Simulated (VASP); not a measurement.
# TiO2 (P-6m2) in VASP: further runs

The runs below take TiO2 through single point, with PBE.

Program: VASP 6.6.1. These are calculated values, not measurements. Logs are shortened: lines on timing, memory, paths and dates and some standing lists are left out, and cuts for length are marked.

### 1 The cell of the first run

The structure is hexagonal, space group P-6m2 (No. 187). Conventional cell: a = 3.012 Å, b = 3.012 Å, c = 4.597 Å, α = 90.00°, β = 90.00°, γ = 120.00°. Ti (site symmetry -6m2) has 6 O at 2.34 Å and 6 Ti at 3.01 Å within 3.1 Å. Within 2.0 Å of O (site symmetry 3m) lie 1 O at 1.48 Å.

### 2 Single point, PBE, collinear spin, ferromagnetic start

The input, INCAR:

```
SYSTEM = TiO2
PREC = Accurate
ENCUT = 520
EDIFF = 1E-7
ISMEAR = 0
SIGMA = 0.1
LREAL = .False.
LASPH = .True.
NELM = 150
ALGO = Normal
ISIF = 2
LWAVE = .False.
LCHARG = .False.
ISPIN = 2
MAGMOM = 1 0 0
LORBIT = 11
LMAXMIX = 4
GGA = PE
NBANDS = 23
```

The input, KPOINTS:

```
Automatic mesh
0
Gamma
  6 6 4
  0 0 0
```

The input, POSCAR:

```
TiO2
1.0
    3.0118238200      0.0000000000      0.0000000000
   -1.5059119100      2.6083159400      0.0000000000
    0.0000000000      0.0000000000      4.5972563200
Ti O
1 2
Direct
    0.0000000000      0.0000000000      0.0000000000
    0.3333333300      0.6666666700      0.3393805400
    0.3333333300      0.6666666700      0.6606194600
```

Potentials or basis: VASP PAW PBE potentials, release 64 (Ti_sv, O).

Launch:

```
cat potpaw_PBE.64/Ti_sv/POTCAR potpaw_PBE.64/O/POTCAR > POTCAR
mpirun -np 1 vasp_std > vasp.out
```

OUTCAR:

```text
SYSTEM = TiO2
   PREC = Accurate
   ENCUT = 520
   EDIFF = 1E-7
   ISMEAR = 0
   LREAL = .False.
   LASPH = .True.
   NELM = 150
   ISIF = 2
   ISPIN = 2
   LORBIT = 11
   GGA = PE

 ion  position               nearest neighbor table
   1  0.000  0.000  0.000-   2 2.34   3 2.34   2 2.34   3 2.34   2 2.34   3 2.34
   2  0.333  0.667  0.339-   3 1.48   1 2.34   1 2.34   1 2.34
   3  0.333  0.667  0.661-   2 1.48   1 2.34   1 2.34   1 2.34

  LATTYP: Found a hexagonal cell.
 ALAT       =     3.0118238200
 C/A-ratio  =     1.5264028027

  Lattice vectors:

 A1 = (   3.0118238200,   0.0000000000,   0.0000000000)
 A2 = (  -1.5059119100,   2.6083159400,   0.0000000000)
 A3 = (   0.0000000000,   0.0000000000,   4.5972563200)

Analysis of symmetry for initial positions (statically):
=====================================================================
 Subroutine PRICEL returns:
 Original cell was already a primitive cell.

 Routine SETGRP: Setting up the symmetry group for a
 hexagonal supercell.

 Subroutine GETGRP returns: Found 12 space group operations
 (whereof 12 operations were pure point group operations)
 out of a pool of 24 trial point group operations.

The static configuration has the point symmetry D_3h.

Analysis of symmetry for dynamics (positions and initial velocities):
=====================================================================
 Subroutine PRICEL returns:
 Original cell was already a primitive cell.

 Routine SETGRP: Setting up the symmetry group for a
 hexagonal supercell.

 Subroutine GETGRP returns: Found 12 space group operations
 (whereof 12 operations were pure point group operations)
 out of a pool of 24 trial point group operations.

The dynamic configuration has the point symmetry D_3h.

Analysis of structural, dynamic, and magnetic symmetry:
=====================================================================
 Subroutine PRICEL returns:
 Original cell was already a primitive cell.

 Routine SETGRP: Setting up the symmetry group for a
 hexagonal supercell.

 Subroutine GETGRP returns: Found 12 space group operations
 (whereof 12 operations were pure point group operations)
 out of a pool of 24 trial point group operations.

The overall configuration has the point symmetry D_3h.

 Subroutine INISYM returns: Found 12 space group operations
 (whereof 12 operations are pure point group operations),
 and found     1 'primitive' translations

----------------------------------------------------------------------------------------

                                     Primitive cell

  volume of cell :      36.1151

  direct lattice vectors                    reciprocal lattice vectors
     3.011823820  0.000000000  0.000000000     0.332024733  0.191694569  0.000000000
    -1.505911910  2.608315940  0.000000000     0.000000000  0.383389138  0.000000000
     0.000000000  0.000000000  4.597256320     0.000000000  0.000000000  0.217521045

  length of vectors
     3.011823820  3.011823820  4.597256320     0.383389138  0.383389138  0.217521045

  position of ions in fractional coordinates (direct lattice)
     0.000000000  0.000000000  0.000000000
     0.333333330  0.666666670  0.339380540
     0.333333330  0.666666670  0.660619460

  ion indices of the primitive-cell ions
   primitive index   ion index
                 1           1
                 2           2
                 3           3

----------------------------------------------------------------------------------------

 KPOINTS: Automatic mesh

Automatic generation of k-mesh.
 Grid dimensions read from file:
 generate k-points for:    6    6    4

 Generating k-lattice:

  Cartesian coordinates                     Fractional coordinates (reciprocal lattice)
     0.055337456  0.031949095  0.000000000     0.166666667  0.000000000  0.000000000
     0.000000000  0.063898190  0.000000000     0.000000000  0.166666667  0.000000000
     0.000000000  0.000000000  0.054380261     0.000000000  0.000000000  0.250000000

  Length of vectors
     0.063898190  0.063898190  0.054380261

  Shift w.r.t. Gamma in fractional coordinates (k-lattice)
     0.000000000  0.000000000  0.000000000

 Subroutine IBZKPT returns following result:
 ===========================================

 Found     21 irreducible k-points:

 Following reciprocal coordinates:
            Coordinates               Weight
  0.000000  0.000000  0.000000      1.000000
  0.166667  0.000000  0.000000      6.000000
  0.333333  0.000000  0.000000      6.000000
  0.500000  0.000000  0.000000      3.000000
  0.166667  0.166667  0.000000      6.000000
  0.333333  0.166667  0.000000     12.000000
[... 13 lines left out ...]
  0.333333  0.166667  0.500000     12.000000
  0.333333  0.333333  0.500000      2.000000
   k-points           NKPTS =     21   k-points in BZ     NKDIM =     21   number of bands    NBANDS=     23
   number of dos      NEDOS =    301   number of ions     NIONS =      3
   total plane-waves  NPLWV =  20736
   dimension x,y,z NGX =    24 NGY =   24 NGZ =   36
   dimension x,y,z NGXF=    48 NGYF=   48 NGZF=   72
   ions per type =               1   2
   NGX,Y,Z   is equivalent  to a cutoff of  13.25, 13.25, 13.02 a.u.
   NGXF,Y,Z  is equivalent  to a cutoff of  26.49, 26.49, 26.04 a.u.
 SYSTEM =  TiO2
   PREC   = accura    normal or accurate (medium, high low for compatibility)
   ISTART =      0    job   : 0-new  1-cont  2-samecut
   ICHARG =      2    charge: 1-file 2-atom 10-const
   ISPIN  =      2    spin polarized calculation?
   LNONCOLLINEAR =      F non collinear calculations
   LSORBIT =      F    spin-orbit coupling
   LASPH  =      T    aspherical Exc in radial PAW
   ENCUT  =  520.0 eV  38.22 Ry    6.18 a.u.   5.60  5.60  8.55*2*pi/ulx,y,z
   NELM   =    150;   NELMIN=  2; NELMDL= -5     # of ELM steps
   EDIFF  = 0.1E-06   stopping-criterion for ELM
   LREAL  =      F    real-space projection
   EDIFFG = 0.1E-05   stopping-criterion for IOM
   NSW    =      0    number of steps for IOM
   IBRION =     -1    ionic relax: 0-MD 1-quasi-New 2-CG
   NFREE  =      0    steps in history (QN), initial steepest desc. (CG)
   ISIF   =      2    stress and relaxation
   ISYM   =      2    0-nonsym 1-usesym 2-fastsym
   POTIM  = 0.5000    time-step for ionic-motion
   TEBEG  =    0.0;   TEEND  =   0.0 temperature during run
   PSTRESS=    0.0 pullay stress
   NELECT =      24.0000    total number of electrons
   NUPDOWN=      -1.0000    fix difference up-down
   EMIN   =  10.00;   EMAX   =-10.00  energy-range for DOS
   EFERMI =   0.00;   METHOD = LEGACY
   ISMEAR =     0;   SIGMA  =   0.10  broadening in eV -4-tet -1-fermi 0-gaus
   EFERMI_NEDOS =   21; number of points for ismear=-14 and -15
   IALGO  =     38    algorithm
   IMIX   =      4    mixing-type and parameters
     AMIX     =   0.40;   BMIX     =  1.00
     AMIX_MAG =   1.60;   BMIX_MAG =  1.00
  volume/ion in A,a.u.               =      12.04        81.24
  Fermi-wavevector in a.u.,A,eV,Ry     =   1.428617  2.699694 27.768756  2.040946
  Thomas-Fermi vector in A             =   2.548659
   LORBIT       =     11    0 simple, 1 ext, 2 COOP (PROOUT), +10 PAW based schemes
   GGA     = PE    functional components
   LHFCALC =     F    Hartree Fock is set to
   AEXX    =    0.0000 exact exchange contribution
   IVDW    =     0    specifies the selected vdW correction
   LEPSILON=     F    determine dielectric tensor
   LRPA    =     F    only Hartree local field effects (RPA)
 spin polarized calculation
 Gauss-broadening in eV      SIGMA  =   0.10
  energy-cutoff  :      520.00
  volume of cell :       36.12
 maximum number of plane-waves:      1002
 NGX is ok and might be reduce to    24
   NGX = 11   NGY = 11   NGZ = 17

 number of electron      24.0000014 magnetization       0.0000127

 number of electron      24.0000014 magnetization      -0.0000045

 Free energy of the ion-electron system (eV)
  ---------------------------------------------------
  ext. energy  EPLUGINS =         0.00000000
  ---------------------------------------------------
  free energy    TOTEN  =       -21.16570170 eV

  energy without entropy =      -21.15917850  energy(sigma->0) =      -21.16244010

 E-fermi :   5.5194     XC(G=0): -10.8481

 val. band max:        5.4519999948   @ k =   0.3333   0.3333   0.0000
 cond. band min:       5.5456664407   @ k =   0.3333   0.3333   0.2500
 fundamental gap:      0.0936664459
 Fermi energy:         5.5193979023

 spin component 1

 k-point     1 :       0.0000    0.0000    0.0000
  band No.  band energies     occupation
      1     -52.2576      1.00000
      2     -28.4898      1.00000
      3     -28.2842      1.00000
      4     -28.2842      1.00000
      5     -16.9062      1.00000
      6     -10.9269      1.00000
[... 15 lines left out ...]
     22      22.5965      0.00000
     23      22.5965      0.00000

 k-point     2 :       0.1667    0.0000    0.0000
  band No.  band energies     occupation
      1     -52.2444      1.00000
      2     -28.4720      1.00000
      3     -28.3795      1.00000
      4     -28.3055      1.00000
      5     -16.7904      1.00000
      6     -10.8792      1.00000
[... 15 lines left out ...]
     22      22.7178      0.00000
     23      23.0371      0.00000

 k-point     3 :       0.3333    0.0000    0.0000
  band No.  band energies     occupation
      1     -52.2179      1.00000
      2     -28.5662      1.00000
      3     -28.4361      1.00000
      4     -28.3477      1.00000
      5     -16.5513      1.00000
      6     -10.7774      1.00000
[... 15 lines left out ...]
     22      20.6922      0.00000
     23      21.2981      0.00000
[... 417 lines left out ...]
 k-point    20 :       0.3333    0.1667    0.5000
  band No.  band energies     occupation
      1     -52.2046      1.00000
      2     -28.6083      1.00000
      3     -28.4205      1.00000
      4     -28.4176      1.00000
      5     -16.4308      1.00000
      6     -10.8176      1.00000
[... 15 lines left out ...]
     22      19.2369      0.00000
     23      22.5872      0.00000

 k-point    21 :       0.3333    0.3333    0.5000
  band No.  band energies     occupation
      1     -52.1979      1.00000
      2     -28.5537      1.00000
      3     -28.5298      1.00000
      4     -28.4109      1.00000
      5     -16.3875      1.00000
      6     -10.7401      1.00000
[... 15 lines left out ...]
     22      17.6246      0.00000
     23      24.2124      0.00000
 Fermi energy:         5.5193979023

 spin component 2

 k-point     1 :       0.0000    0.0000    0.0000
  band No.  band energies     occupation
      1     -52.2576      1.00000
      2     -28.4898      1.00000
      3     -28.2842      1.00000
      4     -28.2842      1.00000
      5     -16.9062      1.00000
      6     -10.9269      1.00000
[... 15 lines left out ...]
     22      22.5965      0.00000
     23      22.5965      0.00000

 k-point     2 :       0.1667    0.0000    0.0000
  band No.  band energies     occupation
      1     -52.2444      1.00000
      2     -28.4720      1.00000
      3     -28.3795      1.00000
      4     -28.3055      1.00000
      5     -16.7904      1.00000
      6     -10.8792      1.00000
[... 15 lines left out ...]
     22      22.7178      0.00000
     23      23.0370      0.00000

 k-point     3 :       0.3333    0.0000    0.0000
  band No.  band energies     occupation
      1     -52.2179      1.00000
      2     -28.5662      1.00000
      3     -28.4361      1.00000
      4     -28.3477      1.00000
      5     -16.5513      1.00000
      6     -10.7774      1.00000
[... 15 lines left out ...]
     22      20.6922      0.00000
     23      21.2981      0.00000
[... 417 lines left out ...]
 k-point    20 :       0.3333    0.1667    0.5000
  band No.  band energies     occupation
      1     -52.2046      1.00000
      2     -28.6083      1.00000
      3     -28.4205      1.00000
      4     -28.4176      1.00000
      5     -16.4308      1.00000
      6     -10.8176      1.00000
[... 15 lines left out ...]
     22      19.2369      0.00000
     23      22.5872      0.00000

 k-point    21 :       0.3333    0.3333    0.5000
  band No.  band energies     occupation
      1     -52.1979      1.00000
      2     -28.5537      1.00000
      3     -28.5298      1.00000
      4     -28.4109      1.00000
      5     -16.3875      1.00000
      6     -10.7401      1.00000
[... 15 lines left out ...]
     22      17.6246      0.00000
     23      24.2124      0.00000

------------------------ aborting loop because EDIFF is reached ----------------------------------------

  FORCE on cell =-STRESS in cart. coord.  units (eV):
  Direction    XX          YY          ZZ          XY          YZ          ZX
  --------------------------------------------------------------------------------------
  -------------------------------------------------------------------------------------
  Total       -3.1829474     -3.1829474     -9.5467745      0.0000000     -0.0000000      0.0000000
  in kB     -141.2054843   -141.2054843   -423.5247246      0.0000000     -0.0000000      0.0000000
  external PRESSURE =    -235.3118978 kB  Pullay stress =       0.0000000 kB

 VOLUME and BASIS-vectors are now :
 -----------------------------------------------------------------------------
  energy-cutoff  :      520.00
  volume of cell :       36.12
      direct lattice vectors                 reciprocal lattice vectors
     3.011823820  0.000000000  0.000000000     0.332024733  0.191694569  0.000000000
    -1.505911910  2.608315940  0.000000000     0.000000000  0.383389138  0.000000000
     0.000000000  0.000000000  4.597256320     0.000000000  0.000000000  0.217521045

 POSITION                                       TOTAL-FORCE (eV/Angst)
 -----------------------------------------------------------------------------------
      0.00000      0.00000      0.00000         0.000000     -0.000000      0.000000
     -0.00000      1.73888      1.56022         0.000000     -0.000000     -3.894203
     -0.00000      1.73888      3.03704        -0.000000      0.000000      3.894203
 -----------------------------------------------------------------------------------
    total drift:                                0.000038     -0.000022     -0.000000

  FREE ENERGIE OF THE ION-ELECTRON SYSTEM (eV)
  ---------------------------------------------------
  free  energy   TOTEN  =       -21.1657017047 eV

  energy  without entropy=      -21.1591785041  energy(sigma->0) =      -21.16244010

 total charge

# of ion       s       p       d       tot
------------------------------------------
    1        2.147   6.067   1.808  10.023
    2        1.577   3.286   0.000   4.863
    3        1.577   3.286   0.000   4.863
--------------------------------------------------
tot          5.301  12.640   1.808  19.750

 magnetization (x)

# of ion       s       p       d       tot
------------------------------------------
    1        0.000  -0.000  -0.000  -0.000
    2        0.000  -0.000   0.000   0.000
    3        0.000  -0.000   0.000   0.000
--------------------------------------------------
tot          0.000  -0.000  -0.000  -0.000
```

It took 15 s on 1 thread of Intel Xeon 6975P-C (Granite Rapids), shared host; peak memory 0.18 GiB.

Results:

| Quantity | Value |
| --- | --- |
| Free energy | -21.1657 eV |
| Pressure | -23.5 GPa |
| Largest force | 3.894 eV/Å |
| Net moment | 0.00 μB per cell |
| Valence electrons inside the program's atomic spheres | Ti 10.02; O 4.86 |

Forces in eV/Å, atoms in the order of the input:
```
Ti   0.000  0.000  0.000
O    0.000  0.000 -3.894
O    0.000  0.000  3.894
```

Stress tensor (GPa, compression positive):
```
-14.12   0.00   0.00
  0.00 -14.12   0.00
  0.00   0.00 -42.35
```

Caveat: the k points lie up to 0.40 Å⁻¹ apart; semilocal functionals often make such compounds metallic where correlation or magnetic order opens a gap, which also shifts bond lengths; forces of over 1 eV/Å act on the atoms, so gaps and moduli don't describe the material at rest.

### 3 Single point, PBE

This run uses another cell than the first one, of 14.44 Å³/atom, 1.199 times its volume.

The input, INCAR:

```
SYSTEM = TiO2
PREC = Accurate
ENCUT = 520
EDIFF = 1E-7
ISMEAR = 0
SIGMA = 0.02
LREAL = .False.
LASPH = .True.
NELM = 60
ALGO = Normal
ISIF = 2
LWAVE = .False.
LCHARG = .True.
GGA = PE
LELF = .True.
LVHAR = .True.
NBANDS = 19
```

The input, KPOINTS:

```
Automatic mesh
0
Gamma
  12 12 6
  0 0 0
```

The input, POSCAR:

```
TiO2
1.0
    2.8820627593      0.0000000000      0.0000000000
   -1.4410313797      2.4959395649      0.0000000000
    0.0000000000      0.0000000000      6.0206687151
Ti O
1 2
Direct
    0.0000000000      0.0000000000      0.0000000000
    0.3333333333      0.6666666667      0.1871110900
    0.3333333333      0.6666666667      0.8128889100
```

Potentials or basis: VASP PAW PBE potentials, release 64 (Ti_sv, O).

Launch:

```
cat potpaw_PBE.64/Ti_sv/POTCAR potpaw_PBE.64/O/POTCAR > POTCAR
mpirun -np 1 vasp_std > vasp.out
```

Wall time 25 s (1 thread of Intel Xeon 6975P-C (Granite Rapids), shared host); peak memory 0.2 GiB.

It converged, with:

```
Free energy            : -25.1389 eV
Pressure               : 0.6 GPa
Largest force          : 0.069 eV/Å
Band gap on the k mesh : 1.07 eV, indirect (least direct gap 1.29 eV)
```

Forces in eV/Å, atoms in the order of the input:
```
Ti   0.000  0.000  0.000
O    0.000  0.000  0.069
O    0.000  0.000 -0.069
```

Stress tensor (GPa, compression positive):
```
0.61 0.00 0.00
0.00 0.61 0.00
0.00 0.00 0.45
```

Levels at points of the mesh, in eV from the valence-band top:
| k point | band 9 | band 10 | band 11 | band 12 | band 13 | band 14 | band 15 | band 16 |
| --- | --- | --- | --- | --- | --- | --- | --- | --- |
| (0.00, 0.00, 0.00) | -3.02 | -1.69 | -1.69 | -0.15 | 2.94 | 4.07 | 4.07 | 4.11 |
| (0.50, 0.00, 0.00) | -3.24 | -2.93 | -1.70 | -0.22 | 1.55 | 3.70 | 3.77 | 4.83 |
| (0.00, 0.00, 0.50) | -3.02 | -1.69 | -1.69 | -0.54 | 3.08 | 4.07 | 4.07 | 4.11 |
| (0.50, 0.00, 0.50) | -3.15 | -2.94 | -1.69 | -0.37 | 1.59 | 3.71 | 3.77 | 4.77 |

A k mesh can miss the band edges. A hybrid or GW would open this gap; PBE tends to underestimate it.
